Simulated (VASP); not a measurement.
# Pb in VASP: further runs

The runs below take Pb through single point, relaxation of cell and atoms, with PBE.

Program: VASP 6.6.1. These are calculated values, not measurements. Logs are shortened: lines on timing, memory, paths and dates and some standing lists are left out, and cuts for length are marked.

## Step 1: The cell of the first run

It takes space group P6_3/mmc (No. 194, hexagonal). Conventional cell: a = 3.573 Å, b = 3.573 Å, c = 11.943 Å, α = 90.00°, β = 90.00°, γ = 120.00°. Within 4.2 Å of Pb (site symmetry 3m) lie 10 Pb at 3.22 to 3.57 Å.

This isn't the form of Pb at room conditions, which is fcc.

## Step 2: Single point, PBE

Input file INCAR:

```
SYSTEM = Pb
ALGO = Normal
EDIFF = 1E-6
ENCUT = 520
GGA = PE
ISIF = 2
ISMEAR = 0
LASPH = .TRUE.
LCHARG = .FALSE.
LREAL = .FALSE.
LWAVE = .FALSE.
NBANDS = 36
NELM = 100
PREC = Accurate
SIGMA = 0.1
```

Input file KPOINTS:

```
k-points
0
G
  6 6 2
  0 0 0
```

Input file POSCAR:

```
Pb
1.0
    3.5730018726      0.0000000000      0.0000000000
   -1.7865009363      3.0943103895      0.0000000000
    0.0000000000      0.0000000000     11.9427550767
Pb
4
Direct
    0.3333333333      0.6666666667      0.1150920963
    0.6666666667      0.3333333333      0.6150920963
    0.3333333333      0.6666666667      0.3849079037
    0.6666666667      0.3333333333      0.8849079037
```

Potentials or basis: VASP PAW PBE potentials, release 64 (Pb_d).

Started as:

```bash
$ cat potpaw_PBE.64/Pb_d/POTCAR > POTCAR
$ mpirun -np 1 vasp_std > vasp.out
```

OUTCAR:

```text
SYSTEM = Pb
   EDIFF = 1E-6
   ENCUT = 520
   GGA = PE
   ISIF = 2
   ISMEAR = 0
   LASPH = .TRUE.
   LREAL = .FALSE.
   NELM = 100
   PREC = Accurate

 ion  position               nearest neighbor table
   1  0.333  0.667  0.115-   3 3.22   4 3.44   4 3.44   4 3.44
   2  0.667  0.333  0.615-   4 3.22   3 3.44   3 3.44   3 3.44
   3  0.333  0.667  0.385-   1 3.22   2 3.44   2 3.44   2 3.44
   4  0.667  0.333  0.885-   2 3.22   1 3.44   1 3.44   1 3.44

  LATTYP: Found a hexagonal cell.
 ALAT       =     3.5730018726
 C/A-ratio  =     3.3424989694

  Lattice vectors:

 A1 = (   3.5730018726,   0.0000000000,   0.0000000000)
 A2 = (  -1.7865009363,   3.0943103895,   0.0000000000)
 A3 = (   0.0000000000,   0.0000000000,  11.9427550767)

Analysis of symmetry for initial positions (statically):
=====================================================================
 Subroutine PRICEL returns:
 Original cell was already a primitive cell.

 Routine SETGRP: Setting up the symmetry group for a
 hexagonal supercell.

 Subroutine GETGRP returns: Found 24 space group operations
 (whereof 12 operations were pure point group operations)
 out of a pool of 24 trial point group operations.

The static configuration has the point symmetry D_3d.
 The point group associated with its full space group is D_6h.

Analysis of symmetry for dynamics (positions and initial velocities):
=====================================================================
 Subroutine PRICEL returns:
 Original cell was already a primitive cell.

 Routine SETGRP: Setting up the symmetry group for a
 hexagonal supercell.

 Subroutine GETGRP returns: Found 24 space group operations
 (whereof 12 operations were pure point group operations)
 out of a pool of 24 trial point group operations.

The dynamic configuration has the point symmetry D_3d.
 The point group associated with its full space group is D_6h.

 Subroutine INISYM returns: Found 24 space group operations
 (whereof 12 operations are pure point group operations),
 and found     1 'primitive' translations

----------------------------------------------------------------------------------------

                                     Primitive cell

  volume of cell :     132.0388

  direct lattice vectors                    reciprocal lattice vectors
     3.573001873  0.000000000  0.000000000     0.279876708  0.161586892  0.000000000
    -1.786500936  3.094310389  0.000000000     0.000000000  0.323173785  0.000000000
     0.000000000  0.000000000 11.942755077     0.000000000  0.000000000  0.083732773

  length of vectors
     3.573001873  3.573001873 11.942755077     0.323173785  0.323173785  0.083732773

  position of ions in fractional coordinates (direct lattice)
     0.333333333  0.666666667  0.115092096
     0.666666667  0.333333333  0.615092096
     0.333333333  0.666666667  0.384907904
     0.666666667  0.333333333  0.884907904

  ion indices of the primitive-cell ions
   primitive index   ion index
                 1           1
                 2           2
                 3           3
                 4           4

----------------------------------------------------------------------------------------

 KPOINTS: k-points

Automatic generation of k-mesh.
 Grid dimensions read from file:
 generate k-points for:    6    6    2

 Generating k-lattice:

  Cartesian coordinates                     Fractional coordinates (reciprocal lattice)
     0.046646118  0.026931149  0.000000000     0.166666667 -0.000000000  0.000000000
     0.000000000  0.053862297  0.000000000     0.000000000  0.166666667  0.000000000
     0.000000000  0.000000000  0.041866387     0.000000000  0.000000000  0.500000000

  Length of vectors
     0.053862297  0.053862297  0.041866387

  Shift w.r.t. Gamma in fractional coordinates (k-lattice)
     0.000000000  0.000000000  0.000000000

 Subroutine IBZKPT returns following result:
 ===========================================

 Found     14 irreducible k-points:

 Following reciprocal coordinates:
            Coordinates               Weight
  0.000000  0.000000  0.000000      1.000000
  0.166667  0.000000  0.000000      6.000000
  0.333333 -0.000000  0.000000      6.000000
  0.500000 -0.000000  0.000000      3.000000
  0.166667  0.166667  0.000000      6.000000
  0.333333  0.166667  0.000000     12.000000
  0.333333  0.333333  0.000000      2.000000
  0.000000  0.000000  0.500000      1.000000
  0.166667  0.000000  0.500000      6.000000
  0.333333 -0.000000  0.500000      6.000000
  0.500000 -0.000000  0.500000      3.000000
  0.166667  0.166667  0.500000      6.000000
  0.333333  0.166667  0.500000     12.000000
  0.333333  0.333333  0.500000      2.000000
   k-points           NKPTS =     14   k-points in BZ     NKDIM =     14   number of bands    NBANDS=     36
   number of dos      NEDOS =    301   number of ions     NIONS =      4
   total plane-waves  NPLWV =  70560
   dimension x,y,z NGX =    28 NGY =   28 NGZ =   90
   dimension x,y,z NGXF=    56 NGYF=   56 NGZF=  180
   ions per type =               4
   NGX,Y,Z   is equivalent  to a cutoff of  13.03, 13.03, 12.53 a.u.
   NGXF,Y,Z  is equivalent  to a cutoff of  26.06, 26.06, 25.06 a.u.
 SYSTEM =  Pb
   PREC   = accura    normal or accurate (medium, high low for compatibility)
   ISTART =      0    job   : 0-new  1-cont  2-samecut
   ICHARG =      2    charge: 1-file 2-atom 10-const
   ISPIN  =      1    spin polarized calculation?
   LNONCOLLINEAR =      F non collinear calculations
   LSORBIT =      F    spin-orbit coupling
   LASPH  =      T    aspherical Exc in radial PAW
   ENCUT  =  520.0 eV  38.22 Ry    6.18 a.u.   6.64  6.64 22.21*2*pi/ulx,y,z
   NELM   =    100;   NELMIN=  2; NELMDL= -5     # of ELM steps
   EDIFF  = 0.1E-05   stopping-criterion for ELM
   LREAL  =      F    real-space projection
   EDIFFG = 0.1E-04   stopping-criterion for IOM
   NSW    =      0    number of steps for IOM
   IBRION =     -1    ionic relax: 0-MD 1-quasi-New 2-CG
   NFREE  =      0    steps in history (QN), initial steepest desc. (CG)
   ISIF   =      2    stress and relaxation
   ISYM   =      2    0-nonsym 1-usesym 2-fastsym
   POTIM  = 0.5000    time-step for ionic-motion
   TEBEG  =    0.0;   TEEND  =   0.0 temperature during run
   PSTRESS=    0.0 pullay stress
[... 42 lines left out ...]
 fundamental gap:      0.0261507931
 Fermi energy:         6.4603689505

 k-point     1 :       0.0000    0.0000    0.0000
  band No.  band energies     occupation
      1     -10.8448      2.00000
      2     -10.8209      2.00000
      3     -10.7012      2.00000
      4     -10.7012      2.00000
      5     -10.6911      2.00000
      6     -10.6911      2.00000
[... 28 lines left out ...]
     35      13.5727      0.00000
     36      13.5727      0.00000

 k-point     2 :       0.1667    0.0000    0.0000
  band No.  band energies     occupation
      1     -10.8328      2.00000
      2     -10.8036      2.00000
      3     -10.7088      2.00000
      4     -10.7021      2.00000
      5     -10.6881      2.00000
      6     -10.6835      2.00000
[... 28 lines left out ...]
     35      13.2100      0.00000
     36      13.4625      0.00000

 k-point     3 :       0.3333   -0.0000    0.0000
  band No.  band energies     occupation
      1     -10.8491      2.00000
      2     -10.7775      2.00000
      3     -10.7509      2.00000
      4     -10.7467      2.00000
      5     -10.6997      2.00000
      6     -10.6939      2.00000
[... 28 lines left out ...]
     35      11.9833      0.00000
     36      12.0400      0.00000

 k-point     4 :       0.5000   -0.0000    0.0000
  band No.  band energies     occupation
      1     -10.8647      2.00000
      2     -10.7747      2.00000
      3     -10.7738      2.00000
      4     -10.7704      2.00000
      5     -10.7192      2.00000
      6     -10.7029      2.00000
[... 28 lines left out ...]
     35      11.4729      0.00000
     36      11.5554      0.00000

 k-point     5 :       0.1667    0.1667    0.0000
  band No.  band energies     occupation
      1     -10.8204      2.00000
      2     -10.7883      2.00000
      3     -10.7184      2.00000
      4     -10.6974      2.00000
      5     -10.6893      2.00000
      6     -10.6832      2.00000
[... 28 lines left out ...]
     35      10.6819      0.00000
     36      13.2497      0.00000

 k-point     6 :       0.3333    0.1667    0.0000
  band No.  band energies     occupation
      1     -10.8267      2.00000
      2     -10.7748      2.00000
      3     -10.7532      2.00000
      4     -10.7149      2.00000
      5     -10.6983      2.00000
      6     -10.6779      2.00000
[... 28 lines left out ...]
     35      10.1522      0.00000
     36      11.8990      0.00000

 k-point     7 :       0.3333    0.3333    0.0000
  band No.  band energies     occupation
      1     -10.7827      2.00000
      2     -10.7827      2.00000
      3     -10.7750      2.00000
      4     -10.6818      2.00000
      5     -10.6359      2.00000
      6     -10.6359      2.00000
[... 28 lines left out ...]
     35      11.2187      0.00000
     36      11.5526      0.00000

 k-point     8 :       0.0000    0.0000    0.5000
  band No.  band energies     occupation
      1     -10.8339      2.00000
      2     -10.8339      2.00000
      3     -10.6879      2.00000
      4     -10.6879      2.00000
      5     -10.6879      2.00000
      6     -10.6879      2.00000
[... 28 lines left out ...]
     35      13.1750      0.00000
     36      13.1750      0.00000

 k-point     9 :       0.1667    0.0000    0.5000
  band No.  band energies     occupation
      1     -10.8180      2.00000
      2     -10.8180      2.00000
      3     -10.6989      2.00000
      4     -10.6989      2.00000
      5     -10.6941      2.00000
      6     -10.6941      2.00000
[... 28 lines left out ...]
     35      12.5844      0.00000
     36      12.5844      0.00000

 k-point    10 :       0.3333   -0.0000    0.5000
  band No.  band energies     occupation
      1     -10.8205      2.00000
      2     -10.8205      2.00000
      3     -10.7285      2.00000
      4     -10.7285      2.00000
      5     -10.6929      2.00000
      6     -10.6929      2.00000
[... 28 lines left out ...]
     35      11.3926      0.00000
     36      11.3926      0.00000

 k-point    11 :       0.5000   -0.0000    0.5000
  band No.  band energies     occupation
      1     -10.8328      2.00000
      2     -10.8328      2.00000
      3     -10.7478      2.00000
      4     -10.7478      2.00000
      5     -10.7084      2.00000
      6     -10.7084      2.00000
[... 28 lines left out ...]
     35      10.8874      0.00000
     36      10.8874      0.00000

 k-point    12 :       0.1667    0.1667    0.5000
  band No.  band energies     occupation
      1     -10.7989      2.00000
      2     -10.7989      2.00000
      3     -10.7091      2.00000
      4     -10.7091      2.00000
      5     -10.6994      2.00000
      6     -10.6994      2.00000
[... 28 lines left out ...]
     35      11.4512      0.00000
     36      11.4512      0.00000

 k-point    13 :       0.3333    0.1667    0.5000
  band No.  band energies     occupation
      1     -10.7939      2.00000
      2     -10.7939      2.00000
      3     -10.7362      2.00000
      4     -10.7362      2.00000
      5     -10.6911      2.00000
      6     -10.6911      2.00000
[... 28 lines left out ...]
     35      10.6525      0.00000
     36      10.6525      0.00000

 k-point    14 :       0.3333    0.3333    0.5000
  band No.  band energies     occupation
      1     -10.7624      2.00000
      2     -10.7624      2.00000
      3     -10.7392      2.00000
      4     -10.7392      2.00000
      5     -10.7046      2.00000
      6     -10.7046      2.00000
[... 28 lines left out ...]
     35      10.3227      0.00000
     36      10.3227      0.00000

------------------------ aborting loop because EDIFF is reached ----------------------------------------

  FORCE on cell =-STRESS in cart. coord.  units (eV):
  Direction    XX          YY          ZZ          XY          YZ          ZX
  --------------------------------------------------------------------------------------
  -------------------------------------------------------------------------------------
  Total       -0.1776495     -0.1776495      0.1843911      0.0000000      0.0000000      0.0000000
  in kB       -2.1556230     -2.1556230      2.2374268      0.0000000      0.0000000      0.0000000
  external PRESSURE =      -0.6912731 kB  Pullay stress =       0.0000000 kB

 VOLUME and BASIS-vectors are now :
 -----------------------------------------------------------------------------
  energy-cutoff  :      520.00
  volume of cell :      132.04
      direct lattice vectors                 reciprocal lattice vectors
     3.573001873  0.000000000  0.000000000     0.279876708  0.161586892  0.000000000
    -1.786500936  3.094310389  0.000000000     0.000000000  0.323173785  0.000000000
     0.000000000  0.000000000 11.942755077     0.000000000  0.000000000  0.083732773

 POSITION                                       TOTAL-FORCE (eV/Angst)
 -----------------------------------------------------------------------------------
     -0.00000      2.06287      1.37452         0.000000     -0.000000      0.013689
      1.78650      1.03144      7.34589         0.000000      0.000000      0.013689
     -0.00000      2.06287      4.59686        -0.000000     -0.000000     -0.013689
      1.78650      1.03144     10.56824        -0.000000      0.000000     -0.013689
 -----------------------------------------------------------------------------------
    total drift:                               -0.000000      0.000000      0.000000

  FREE ENERGIE OF THE ION-ELECTRON SYSTEM (eV)
  ---------------------------------------------------
  free  energy   TOTEN  =       -13.9052296275 eV

  energy  without entropy=      -13.8743720019  energy(sigma->0) =      -13.88980081
```

Run time: 30 s. Hardware: 1 thread of Intel Xeon 6975P-C (Granite Rapids), shared host; peak memory 0.26 GiB.

Results:

- Free energy: -13.9052 eV
- Pressure: -0.1 GPa
- Largest force: 0.014 eV/Å
- Band gap on the k mesh: zero (bands 28 and 29 overlap by 6.65 eV)

Forces in eV/Å, atoms in the order of the input:
```
Pb   0.000  0.000  0.014
Pb   0.000  0.000  0.014
Pb   0.000  0.000 -0.014
Pb   0.000  0.000 -0.014
```

Caveat: spin-orbit coupling is left out, which moves the levels of the heavy elements.

## Step 3: Relaxation of cell and atoms, PBE

This run uses another cell than the first one, of 34.58 Å³/atom.

Input file INCAR:

```
SYSTEM = Pb
PREC     = Accurate       ! precision mode
ENCUT    = 600            ! plane-wave cutoff, eV
EDIFF    = 1E-7           ! SCF threshold, eV
ISMEAR   = 0              ! smearing method
SIGMA    = 0.1            ! smearing width, eV
LREAL    = .False.        ! projectors in reciprocal space
LASPH    = .True.         ! aspherical terms in the spheres
NELM     = 80             ! most SCF steps
ALGO     = Normal         ! electronic algorithm
ISIF     = 3              ! what is computed and relaxed
LWAVE    = .False.        ! write WAVECAR
LCHARG   = .False.        ! write CHGCAR
GGA      = PE             ! functional
IBRION   = 2              ! ionic algorithm
NSW      = 90             ! ionic steps
EDIFFG   = -0.04          ! ionic threshold
```

Input file KPOINTS:

```
Automatic mesh
0
Gamma
  6 6 2
  0 0 0
```

Input file POSCAR:

```
Pb
1.0
    3.9622063971      0.0000000000      0.0000000000
   -1.9811031985      3.4313713948      0.0000000000
    0.0000000000      0.0000000000     10.1723981748
Pb
4
Direct
    0.3333333333      0.6666666667      0.1610000000
    0.6666666667      0.3333333333      0.6610000000
    0.3333333333      0.6666666667      0.3390000000
    0.6666666667      0.3333333333      0.8390000000
```

Potentials or basis: VASP PAW PBE potentials, release 64 (Pb_d).

Started as:

```bash
$ cat potpaw_PBE.64/Pb_d/POTCAR > POTCAR
$ mpirun -np 1 vasp_std > vasp.out
```

It took 21 min on 1 thread of Intel Xeon 6975P-C (Granite Rapids), shared host; peak memory 0.32 GiB.

The run converged. Its results:

| Property | Result |
| --- | --- |
| Free energy | -13.9054 eV |
| Relaxed volume | 33.28 Å³/atom |
| Relaxed cell | a = 3.407 Å, b = 3.407 Å, c = 13.240 Å, α = 90.00°, β = 90.00°, γ = 120.00° |
| Space group after relaxing (to 0.1 Å) | P6_3/mmc (No. 194) |
| Pressure after relaxing | 0.0 GPa |
| Largest force after relaxing | 0.005 eV/Å |
| Band gap on the k mesh | zero (bands 28 and 29 overlap by 5.29 eV) |

Forces in eV/Å, atoms in the order of the input:
```
Pb   0.000  0.000  0.005
Pb   0.000  0.000  0.005
Pb   0.000  0.000 -0.005
Pb   0.000  0.000 -0.005
```

Stress tensor (GPa, compression positive):
```
 0.05  0.00  0.00
 0.00  0.05  0.00
 0.00  0.00 -0.10
```

Final structure:
```
CELL_PARAMETERS angstrom
3.40724 0.00000 0.00000
-1.70362 2.95076 0.00000
0.00000 0.00000 13.23974
ATOMIC_POSITIONS crystal
Pb 0.33333 0.66667 0.88089
Pb 0.66667 0.33333 0.38089
Pb 0.33333 0.66667 0.61911
Pb 0.66667 0.33333 0.11911
```

Levels at points of the mesh, in eV from the Fermi level:
| k point | band 26 | band 27 | band 28 | band 29 | band 30 | band 31 |
| --- | --- | --- | --- | --- | --- | --- |
| (0.00, 0.00, 0.00) | -1.22 | -0.81 | 3.87 | 6.60 | 6.60 | 7.19 |
| (0.50, 0.00, 0.00) | -3.41 | -3.11 | -2.47 | -0.46 | 0.85 | 2.53 |
| (0.00, 0.00, 0.50) | -3.23 | 1.78 | 1.78 | 6.78 | 6.78 | 6.78 |
| (0.50, 0.00, 0.50) | -3.64 | -2.86 | -2.86 | 0.27 | 0.27 | 2.87 |

Caveat: a cell axis changed by over 15 % at a fixed basis, so the end point is rough; spin-orbit coupling is left out, which moves the levels of the heavy elements.

## Step 4: Single point, PBE

Input file INCAR:

```
ALGO = Normal
EDIFF = 1E-6
ENCUT = 500
GGA = PE
GGA_COMPAT = False
ISIF = 2
ISMEAR = 0
LASPH = True
LCHARG = False
LREAL = False
LWAVE = False
NBANDS = 21
NELM = 120
PREC = Accurate
SIGMA = 0.1
```

Input file KPOINTS:

```
k-points
0
Gamma
  18 18 10
```

Input file POSCAR:

```
Pb
1.0
    1.7716325350     -3.0564797425      0.0000000000
    1.7716325350      3.0564797425      0.0000000000
    0.0000000000      0.0000000000      5.8754065233
Pb
2
Direct
    0.3329062639      0.6670937361      0.7500000000
    0.6670937361      0.3329062639      0.2500000000
```

Started as:

```bash
$ cat potpaw_PBE.64/Pb_d/POTCAR > POTCAR
$ mpirun -np 1 vasp_std > vasp.out
```

Wall time 8.2 min (1 thread of Oxide Virtual Turin-like, shared host); peak memory 0.57 GiB.

The run converged. Its results:

```yaml
Free_energy: -7.1021 eV
Pressure: 0.0 GPa
Band_gap_on_the_k_mesh: zero (bands 14 and 15 overlap by 7.39 eV)
```

Levels at points of the mesh, in eV from the Fermi level:
| k point | band 12 | band 13 | band 14 | band 15 | band 16 | band 17 |
| --- | --- | --- | --- | --- | --- | --- |
| (0.00, 0.00, 0.00) | -8.19 | -3.96 | 5.49 | 5.56 | 6.90 | 7.12 |
| (0.50, 0.00, 0.00) | -7.06 | -2.87 | -1.51 | -0.39 | 1.72 | 2.19 |
| (0.50, 0.50, 0.00) | -7.03 | -2.87 | -1.50 | -0.38 | 1.76 | 2.12 |
| (0.00, 0.00, 0.50) | -10.30 | 0.53 | 0.53 | 6.27 | 6.27 | 6.32 |
| (0.50, 0.00, 0.50) | -7.48 | -3.45 | -3.45 | 3.29 | 3.29 | 3.43 |
| (0.50, 0.50, 0.50) | -7.45 | -3.43 | -3.43 | 3.28 | 3.28 | 3.36 |

Caveat: spin-orbit coupling is left out, which moves the levels of the heavy elements.

## Step 5: The runs side by side

| task | cell | k mesh | cutoff (eV) | gap on the mesh (eV) | pressure (GPa) | largest force (eV/Å) |
| --- | --- | --- | --- | --- | --- | --- |
| single point | a = 3.573, b = 3.573, c = 11.943 Å, angles 90.0, 90.0, 120.0°, 4 atoms, atomic positions A | 6 × 6 × 2 | 520 | none | -0.1 | 0.01 |
| relaxation of cell and atoms | relaxed from a = 3.962, b = 3.962, c = 10.172 Å, angles 90.0, 90.0, 120.0°, 4 atoms, atomic positions B | 6 × 6 × 2 | 600 | none | 0.0 | 0.01 |
| single point | a = 3.533, b = 3.533, c = 5.875 Å, angles 90.0, 90.0, 119.8°, 2 atoms, atomic positions C | 18 × 18 × 10 | 500 | none | 0.0 | - |

Alike in all rows: level PBE; potentials or basis VASP PAW PBE potentials, release 64 (Pb_d); no spin polarisation; smearing gaussian 0.1 eV.

Caveats: spin-orbit coupling is left out, which moves the levels of the heavy elements; a cell axis changed by over 15 % at a fixed basis, so the end point is rough (at least some runs).

Absolute energies hang on the potentials; compare differences alone.

The gap in the log of VASP goes by the Fermi energy; the results here count the filled bands.